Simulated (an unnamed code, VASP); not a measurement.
Two plane-wave programs on Li2O

The input INCAR:

```
PREC = Accurate
ENCUT = 750
EDIFF = 1E-6
ISMEAR = 0
SIGMA = 0.05
LREAL = False
LASPH = True
NELM = 120
ALGO = Normal
ISIF = 2
LWAVE = False
LCHARG = False
GGA = PE
NBANDS = 13
GGA_COMPAT = False
```

KPOINTS

```
regular mesh
0
Gamma
  8 8 8
```

Contents of POSCAR:

```
Li2O
1.0
    0.0000000000      2.3129114561      2.3129114561
    2.3129114561      0.0000000000      2.3129114561
    2.3129114561      2.3129114561      0.0000000000
Li O
2 1
Direct
    0.2269986871      0.2730013129      0.2269986871
    0.7269986871      0.7730013129      0.7269986871
    0.0199548861     -0.0199548861      0.0199548861
```

Input for the unnamed code:

```yaml
crystal:
  lattice:
    - [0.0, 2.3129114561, 2.3129114561]
    - [2.3129114561, 0.0, 2.3129114561]
    - [2.3129114561, 2.3129114561, 0.0]
  atoms:
    - { symbol: Li, position: [0.2269986871, 0.2730013129, 0.2269986871] }
    - { symbol: Li, position: [0.7269986871, 0.7730013129, 0.7269986871] }
    - { symbol: O, position: [0.0199548861, -0.0199548861, 0.0199548861] }
basis:
  ecutwfc: 520.0
kpoints:
  mp_grid: { grid: [8, 8, 8] }
hamiltonian:
  xc: pbe
scf:
  occupations: { method: gaussian, width: 0.05 }
output:
  forces: true
  stress: true
  eigenvalues: true
```

Change from the starting cell: mode 5 frozen in at -0.106 Å and mode 6 at +0.000 Å (largest displacements).

Alike in both runs: task single point; functional PBE; k mesh 8 × 8 × 8; occupations gaussian, width 0.05 eV; no spin polarisation.

|  | VASP | unnamed code |
| --- | --- | --- |
| version | VASP 6.6.1 | unnamed code |
| potentials or method | VASP PAW PBE potentials, release 64 (Li_sv, O), cutoff 750 eV | scalar-relativistic, plane waves, PAW |
| valence electrons in the cell | 12 | 12 |

The unnamed code gave:

* gap on the k mesh at the Fermi level (eV): 4.88
* least direct gap on the mesh (eV): 5.14
* pressure (GPa): 2.0
* traceless stress, the component that is largest in VASP (GPa): -1.03
* rms of the force components (eV/Å): 0.388

Question: What did VASP give for the same quantities?

Answer: gap on the k mesh at the Fermi level (eV): 4.87; least direct gap on the mesh (eV): 5.14; pressure (GPa): 1.7; traceless stress, the component that is largest in VASP (GPa): -1.10; rms of the force components (eV/Å): 0.402.

Atom by atom the forces differ by 0.013 eV/Å (rms over components).

Time and hardware:

|  | unnamed code | VASP |
| --- | --- | --- |
| wall time | 1.5 s | not given |
| run on | 1 thread | 1 core |
| processor | Arm Neoverse V2 | Intel Xeon 8259CL |
| launch command | `dft run input.yaml --threads 1 --pin off --max-ram 2048MiB --backend cpu --events-out ev --progress --plain --runs-dir out` | `mpirun -np 1 vasp_std > vasp.out` |

Each time is that of a single run on a host shared with other jobs, which can slow it. A time includes anything else that the run computed. The unnamed code was a development build.
